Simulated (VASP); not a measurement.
# Mo60S119 (a cell with a defect) in VASP: notebook

The runs below take Mo60S119 (a cell with a defect) through single point, with PBE.

All numbers are computed with VASP 6.6.1; they aren't measurements. Logs are shortened: lines on timing, memory, paths and dates and some standing lists are left out, and cuts for length are marked.

## Step 1: The cell of the first run

The cell holds a defect, 179 atoms: a = 15.612 Å, b = 16.224 Å, c = 12.083 Å, α = 90.00°, β = 90.00°, γ = 90.00°.

## Step 2: Single point, PBE

The input, INCAR:

```
PREC = Accurate
ENCUT = 400
EDIFF = 1E-6
ISMEAR = -1
SIGMA = 0.01
LREAL = Auto
LASPH = True
NELM = 120
ALGO = Normal
ISIF = 2
LWAVE = False
LCHARG = True
GGA = PE
LELF = True
LVHAR = True
NELECT = 1552.0
NBANDS = 872
GGA_COMPAT = False
LUSENCCL = False
```

The input, KPOINTS:

```
regular mesh
0
Gamma
  1 1 1
```

The input, POSCAR:

```
Mo60S119
1.0
   15.6116446600      0.0000001400      0.0000000000
   -0.0000001500     16.2240970400      0.0000000000
    0.0000000000      0.0000000000     12.0827026900
Mo S
60 119
Direct
   -0.0005408762      0.2216827224      0.2498655373
    0.0993702484      0.0550815854      0.2496319803
   -0.0000267738      0.1111724120      0.7497209219
    0.0999710841      0.2778574965      0.7498126233
   -0.0001767858      0.5553565772      0.2497834365
    0.0987507141      0.3891862192      0.2512934463
[... 171 lines left out ...]
    0.8000184086      0.7773365049      0.1193392767
    0.8999961534      0.9439068218      0.1192903638
```

Potentials or basis: VASP PAW PBE potentials, release 64 (Mo_sv, S).

Started as:

```sh
> cat potpaw_PBE.64/Mo_sv/POTCAR potpaw_PBE.64/S/POTCAR > POTCAR
> mpirun -np 1 vasp_gam > vasp.out
```

OUTCAR:

```text
PREC = Accurate
   ENCUT = 400
   EDIFF = 1E-6
   ISMEAR = -1
   LREAL = Auto
   LASPH = True
   NELM = 120
   ISIF = 2
   GGA = PE
   NELECT = 1552.0

 ion  position               nearest neighbor table
   1  0.999  0.222  0.250-  64 2.38  68 2.39 159 2.39 163 2.39  63 2.39  67 2.39  49 3.11  50 3.12
                             2 3.12  13 3.12  54 3.12   6 3.13
   2  0.099  0.055  0.250-  87 2.39  80 2.39  84 2.39  63 2.39  91 2.39  67 2.39  21 3.11  13 3.11
                            50 3.11   9 3.12   1 3.12  14 3.13
   3  1.000  0.111  0.750-  66 2.39  62 2.39 161 2.39  61 2.39 157 2.39  65 2.39  51 3.12  52 3.12
                            12 3.12   4 3.12  60 3.12  15 3.12
   4  0.100  0.278  0.750-  85 2.39  70 2.39  89 2.39  65 2.39  74 2.39  61 2.39  52 3.12  15 3.12
                             3 3.12   7 3.12  16 3.12  19 3.12
   5  1.000  0.555  0.250- 167 2.39  71 2.39  72 2.39  75 2.39 171 2.39  76 2.39   6 3.11  53 3.12
                            58 3.12  54 3.12  10 3.13  17 3.15
   6  0.099  0.389  0.251-  71 2.39  75 2.39  64 2.39  99 2.40  68 2.40  95 2.41  18 3.07  54 3.10
                             5 3.11   1 3.13  17 3.13  13 3.15
   7  0.000  0.445  0.750- 165 2.39  70 2.39  69 2.39 169 2.39  73 2.39  74 2.39  56 3.12   8 3.12
                             4 3.12  55 3.12  52 3.12  19 3.13
   8  0.100  0.611  0.750-  73 2.39  82 2.39  69 2.39  78 2.39  93 2.39  97 2.39   7 3.12  23 3.12
                            11 3.12  20 3.12  56 3.12  19 3.12
   9  1.000  0.888  0.250- 175 2.39 179 2.39  80 2.39  84 2.39  79 2.39  83 2.39  10 3.11  57 3.12
                            58 3.12  50 3.12   2 3.12  21 3.12
  10  0.100  0.723  0.250-  79 2.39  83 2.39  72 2.39 103 2.39 107 2.39  76 2.39  22 3.11   9 3.11
                            58 3.12  21 3.12   5 3.13  17 3.15
  11  0.000  0.778  0.750-  81 2.39 173 2.39 177 2.39  77 2.39  78 2.39  82 2.39  56 3.12   8 3.12
                            23 3.12  60 3.12  59 3.12  12 3.12
  12  0.100  0.945  0.750- 101 2.39  62 2.39 105 2.39  66 2.39  81 2.39  77 2.39  23 3.12  60 3.12
                             3 3.12  24 3.12  11 3.12  15 3.12
  13  0.199  0.221  0.251-  87 2.39  64 2.39  91 2.39  92 2.39  68 2.40  88 2.41  18 3.08  14 3.10
                             2 3.11   1 3.12  25 3.13   6 3.15
  14  0.300  0.056  0.250- 104 2.39 108 2.39  87 2.39  91 2.39 111 2.39 115 2.39  13 3.10  33 3.12
                            21 3.12   2 3.13  26 3.14  25 3.15
  15  0.200  0.111  0.750-  86 2.39  90 2.39  85 2.39  62 2.39  66 2.39  89 2.39  24 3.12  27 3.12
                             4 3.12  12 3.12   3 3.12  16 3.12
  16  0.300  0.278  0.750- 109 2.39 113 2.39  89 2.39  85 2.39  98 2.39  94 2.39  19 3.12  31 3.12
                            28 3.12  27 3.12   4 3.12  15 3.12
  17  0.202  0.555  0.252-  96 2.39  72 2.39  95 2.39  76 2.40 100 2.40  99 2.40  29 3.10  18 3.10
                             6 3.13  22 3.13  10 3.15   5 3.15
  18  0.295  0.386  0.257- 122 2.30  95 2.36  88 2.36  92 2.39  99 2.39   6 3.07  13 3.08  25 3.10
                            17 3.10  30 3.26  29 3.27
  19  0.200  0.445  0.750-  93 2.39  74 2.39  97 2.39  70 2.39  98 2.39  94 2.39  16 3.12  31 3.12
                            20 3.12   8 3.12   4 3.12   7 3.13
  20  0.300  0.611  0.750-  93 2.39  97 2.39 106 2.39 102 2.39 120 2.39 117 2.39  32 3.12  31 3.12
                            19 3.12   8 3.12  35 3.12  23 3.12
  21  0.200  0.890  0.250- 103 2.39 107 2.39  80 2.39  84 2.39 104 2.39 108 2.40  22 3.11   2 3.11
                            14 3.12   9 3.12  10 3.12  33 3.13
[... 195 lines left out ...]
 178  0.800  0.777  0.119-  46 2.39  58 2.39  57 2.39
 179  0.900  0.944  0.119-   9 2.39  57 2.39  50 2.39

  LATTYP: Found a simple orthorhombic cell.
 ALAT       =    12.0827026900
 B/A-ratio  =     1.2920656132
 C/A-ratio  =     1.3427539729

  Lattice vectors:

 A1 = (   0.0000000000,   0.0000000000,  12.0827026900)
 A2 = (  15.6116446600,   0.0000001400,   0.0000000000)
 A3 = (  -0.0000001500,  16.2240970400,   0.0000000000)

Analysis of symmetry for initial positions (statically):
=====================================================================
 Subroutine PRICEL returns:
 Original cell was already a primitive cell.

 Routine SETGRP: Setting up the symmetry group for a
 simple orthorhombic supercell.

 Subroutine GETGRP returns: Found  1 space group operations
 (whereof  1 operations were pure point group operations)
 out of a pool of  8 trial point group operations.

The static configuration has the point symmetry C_1 .

Analysis of symmetry for dynamics (positions and initial velocities):
=====================================================================
 Subroutine PRICEL returns:
 Original cell was already a primitive cell.

 Routine SETGRP: Setting up the symmetry group for a
 simple orthorhombic supercell.

 Subroutine GETGRP returns: Found  1 space group operations
 (whereof  1 operations were pure point group operations)
 out of a pool of  8 trial point group operations.

The dynamic configuration has the point symmetry C_1 .

 Subroutine INISYM returns: Found  1 space group operations
 (whereof  1 operations are pure point group operations),
 and found     1 'primitive' translations

----------------------------------------------------------------------------------------

                                     Primitive cell

  volume of cell :    3060.3654

  direct lattice vectors                    reciprocal lattice vectors
    15.611644660  0.000000140  0.000000000     0.064054750  0.000000001 -0.000000000
    -0.000000150 16.224097040  0.000000000    -0.000000001  0.061636712  0.000000000
     0.000000000  0.000000000 12.082702690     0.000000000 -0.000000000  0.082762940

  length of vectors
    15.611644660 16.224097040 12.082702690     0.064054750  0.061636712  0.082762940

  position of ions in fractional coordinates (direct lattice)
     0.999459124  0.221682722  0.249865537
     0.099370248  0.055081585  0.249631980
     0.999973226  0.111172412  0.749720922
     0.099971084  0.277857496  0.749812623
     0.999823214  0.555356577  0.249783437
     0.098750714  0.389186219  0.251293446
[... 103 lines left out ...]
     0.499921448  0.055776967  0.619776981
     0.399987071  0.111527806  0.379250580
   k-points           NKPTS =      1   k-points in BZ     NKDIM =      1   number of bands    NBANDS=    872
   number of dos      NEDOS =    301   number of ions     NIONS =    179
   total plane-waves  NPLWV = 933120
   dimension x,y,z NGX =   108 NGY =  108 NGZ =   80
   dimension x,y,z NGXF=   216 NGYF=  216 NGZF=  160
   ions per type =              60 119
   NGX,Y,Z   is equivalent  to a cutoff of  11.50, 11.07, 11.01 a.u.
   NGXF,Y,Z  is equivalent  to a cutoff of  23.00, 22.13, 22.01 a.u.
 SYSTEM =  unknown system
   PREC   = accura    normal or accurate (medium, high low for compatibility)
   ISTART =      0    job   : 0-new  1-cont  2-samecut
   ICHARG =      2    charge: 1-file 2-atom 10-const
   ISPIN  =      1    spin polarized calculation?
   LNONCOLLINEAR =      F non collinear calculations
   LSORBIT =      F    spin-orbit coupling
   LASPH  =      T    aspherical Exc in radial PAW
   ENCUT  =  400.0 eV  29.40 Ry    5.42 a.u.  25.46 26.46 19.70*2*pi/ulx,y,z
   NELM   =    120;   NELMIN=  2; NELMDL= -5     # of ELM steps
   EDIFF  = 0.1E-05   stopping-criterion for ELM
   LREAL  =      T    real-space projection
   EDIFFG = 0.1E-04   stopping-criterion for IOM
   NSW    =      0    number of steps for IOM
   IBRION =     -1    ionic relax: 0-MD 1-quasi-New 2-CG
   NFREE  =      0    steps in history (QN), initial steepest desc. (CG)
   ISIF   =      2    stress and relaxation
   ISYM   =      2    0-nonsym 1-usesym 2-fastsym
   POTIM  = 0.5000    time-step for ionic-motion
   TEBEG  =    0.0;   TEEND  =   0.0 temperature during run
   PSTRESS=    0.0 pullay stress
   NELECT =    1552.0000    total number of electrons
   NUPDOWN=      -1.0000    fix difference up-down
   EMIN   =  10.00;   EMAX   =-10.00  energy-range for DOS
   EFERMI =   0.00;   METHOD = LEGACY
   ISMEAR =    -1;   SIGMA  =   0.01  broadening in eV -4-tet -1-fermi 0-gaus
   EFERMI_NEDOS =   21; number of points for ismear=-14 and -15
   IALGO  =     38    algorithm
   IMIX   =      4    mixing-type and parameters
     AMIX     =   0.40;   BMIX     =  1.00
     AMIX_MAG =   1.60;   BMIX_MAG =  1.00
  volume/ion in A,a.u.               =      17.10       115.38
  Fermi-wavevector in a.u.,A,eV,Ry     =   1.305512  2.467061 23.189259  1.704362
  Thomas-Fermi vector in A             =   2.436376
   LORBIT       =      0    0 simple, 1 ext, 2 COOP (PROOUT), +10 PAW based schemes
   GGA     = PE    functional components
   LHFCALC =     F    Hartree Fock is set to
   AEXX    =    0.0000 exact exchange contribution
   IVDW    =     0    specifies the selected vdW correction
   LEPSILON=     F    determine dielectric tensor
   LRPA    =     F    only Hartree local field effects (RPA)
 non-spin polarized calculation
  energy-cutoff  :      400.00
  volume of cell :     3060.37
 maximum number of plane-waves:     27791
 NGX is ok and might be reduce to   108

 number of electron    1552.0000416 magnetization

 Free energy of the ion-electron system (eV)
  ---------------------------------------------------
  ext. energy  EPLUGINS =         0.00000000
  ---------------------------------------------------
  free energy    TOTEN  =     -1312.21495009 eV

  energy without entropy =    -1312.21495000  energy(sigma->0) =    -1312.21495005

 E-fermi :   7.8959     XC(G=0): -11.0686

 val. band max:        7.7379513405   @ k =   0.0000   0.0000   0.0000
 cond. band min:       8.0538886640   @ k =   0.0000   0.0000   0.0000
 fundamental gap:      0.3159373235
 Fermi energy:         7.8959191275

 k-point     1 :       0.0000    0.0000    0.0000
  band No.  band energies     occupation
      1     -53.4311      2.00000
      2     -53.4283      2.00000
      3     -53.4221      2.00000
      4     -53.4196      2.00000
      5     -53.4145      2.00000
      6     -53.4078      2.00000
[... 780 lines left out ...]
    787       9.1796      0.00000
    788       9.1860      0.00000
 [bands above 788 left out]

------------------------ aborting loop because EDIFF is reached ----------------------------------------

  FORCE on cell =-STRESS in cart. coord.  units (eV):
  Direction    XX          YY          ZZ          XY          YZ          ZX
  --------------------------------------------------------------------------------------
  -------------------------------------------------------------------------------------
  Total      100.8393023    101.5046091     55.2531827     -0.0036279     -0.0139926      0.0024208
  in kB       52.7918805     53.1401851     28.9264141     -0.0018993     -0.0073255      0.0012673
  external PRESSURE =      44.9528266 kB  Pullay stress =       0.0000000 kB

 VOLUME and BASIS-vectors are now :
 -----------------------------------------------------------------------------
  energy-cutoff  :      400.00
  volume of cell :     3060.37
      direct lattice vectors                 reciprocal lattice vectors
    15.611644660  0.000000140  0.000000000     0.064054750  0.000000001 -0.000000000
    -0.000000150 16.224097040  0.000000000    -0.000000001  0.061636712  0.000000000
     0.000000000  0.000000000 12.082702690     0.000000000 -0.000000000  0.082762940

 POSITION                                       TOTAL-FORCE (eV/Angst)
 -----------------------------------------------------------------------------------
     15.60320      3.59660      3.01905         0.022199      0.015675      0.007325
      1.55133      0.89365      3.01623         0.019887      0.016764      0.001911
     15.61123      1.80367      9.05865         0.000670      0.000541      0.001307
      1.56071      4.50799      9.05976         0.003199      0.001631      0.007454
     15.60888      9.01016      3.01806         0.016341      0.005506      0.006873
      1.54166      6.31420      3.03630         0.100481     -0.037202      0.029499
[... 171 lines left out ...]
     12.48960     12.61158      1.44194        -0.010007     -0.000759      0.021383
     14.05042     15.31404      1.44135         0.000168      0.004859      0.020017
 -----------------------------------------------------------------------------------
    total drift:                                0.001188      0.000331      0.010250

  FREE ENERGIE OF THE ION-ELECTRON SYSTEM (eV)
  ---------------------------------------------------
  free  energy   TOTEN  =     -1312.2149500921 eV

  energy  without entropy=    -1312.2149499995  energy(sigma->0) =    -1312.21495005
```

It took 7.8 min on 1 × NVIDIA H100 80GB with 1 thread of AMD EPYC 7R13 (Zen 3), shared host; peak memory 2.4 GiB.

What came out:

| Item | Value |
| --- | --- |
| Free energy | -1312.2150 eV |
| Largest force | 2.066 eV/Å |

Levels at points of the mesh, in eV from the Fermi level:
```tsv
k point	band 774	band 775	band 776	band 777	band 778	band 779
(0.00, 0.00, 0.00)	-0.54	-0.50	-0.16	0.16	0.71	0.71
```

Caveat: the k points lie up to 0.52 Å⁻¹ apart; the cell carries a net charge on a neutralising background, which shifts energy and pressure; the cell is charged against a uniform background, so pressure and absolute levels hang on convention.

## Step 3: Single point, PBE

The input, INCAR:

```
PREC     = Accurate       # precision mode
ENCUT    = 400            # plane-wave cutoff, eV
EDIFF    = 1E-6           # SCF threshold, eV
ISMEAR   = -1             # smearing method
SIGMA    = 0.01           # smearing width, eV
LREAL    = Auto         
LASPH    = T              # aspherical terms in the spheres
NELM     = 120            # most SCF steps
ALGO     = Normal         # electronic algorithm
ISIF     = 2              # what is computed and relaxed
LWAVE    = F              # write WAVECAR
LCHARG   = F              # write CHGCAR
GGA      = PE             # functional
NBANDS   = 872            # bands
NELECT   = 1552.0       
GGA_COMPAT= F            
LUSENCCL = F
```

KPOINTS is that of step 2.

The input, POSCAR:

```
Mo60S119
1.0
   15.6116446600      0.0000001400      0.0000000000
   -0.0000001500     16.2240970400      0.0000000000
    0.0000000000      0.0000000000     12.0827026900
Mo S
60 119
Direct
   -0.0009021450      0.2214396888      0.2500419879
    0.0990394697      0.0547918312      0.2499375411
   -0.0000423391      0.1111715491      0.7500430353
    0.0999166376      0.2778315474      0.7500075300
   -0.0004581142      0.5552513017      0.2499839711
    0.0970101544      0.3898083801      0.2509339241
[... 171 lines left out ...]
    0.8002060250      0.7773738567      0.1195011610
    0.8999986515      0.9438297759      0.1194983471
```

Potentials or basis: VASP PAW PBE potentials, release 64 (Mo_sv, S).

Started as:

```sh
> cat potpaw_PBE.64/Mo_sv/POTCAR potpaw_PBE.64/S/POTCAR > POTCAR
> mpirun -np 1 vasp_gam > vasp.out
```

Run time: 8.6 min. Hardware: 1 × NVIDIA H100 80GB with 1 thread of AMD EPYC 7R13 (Zen 3), shared host; peak memory 2.3 GiB.

Results (log left out):

- Free energy: -1310.2709 eV
- Largest force: 2.082 eV/Å

Levels at points of the mesh, in eV from the Fermi level:
```csv
k point,band 773,band 774,band 775,band 776,band 777,band 778,band 779,band 780
"(0.00, 0.00, 0.00)",-0.75,-0.65,-0.63,-0.03,0.04,0.04,0.35,0.54
```

Caveat: the k points lie up to 0.52 Å⁻¹ apart; the cell carries a net charge on a neutralising background, which shifts energy and pressure; the cell is charged against a uniform background, so pressure and absolute levels hang on convention.
